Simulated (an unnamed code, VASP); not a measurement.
# Li in VASP and in the unnamed code

```
Li
1.0
    -1.50893    1.50893    1.50893
     1.50893   -1.50893    1.50893
     1.50893    1.50893   -1.50893
Li
1
Cartesian
  0.0000 0.0000 0.0000
```

Change from the starting cell: volume scaled by 0.68, crystal datasets.

Alike in both runs: task single point; functional PBEsol; k mesh 16 × 16 × 16; occupations fermi-dirac, width 0.08 eV; no spin polarisation.

|  | VASP | unnamed code |
| --- | --- | --- |
| version | VASP 6.6.1 | unnamed code |
| potentials or method | VASP PAW PBE potentials, release 64 (Li_sv), cutoff 750 eV | all-electron PAW with datasets made for the crystal, scalar-relativistic |

```csv
,VASP,unnamed code,unnamed code less VASP
pressure (GPa),9.9,10.1,+0.23
```

VASP's potentials were made for PBE, not for PBEsol. The unnamed code ran all-electron here, and VASP with PAW potentials.

Run times:

- unnamed code: 2.5 s of wall time on 1 thread of an Arm Neoverse N1, started by `dft run input.yaml --threads 1 --pin off --max-ram 2048MiB --backend cpu --events-out ev --progress --plain --runs-dir out`.

Each time is that of a single run on a host shared with other jobs, which can slow it. A time includes anything else that the run computed. The unnamed code was a development build.
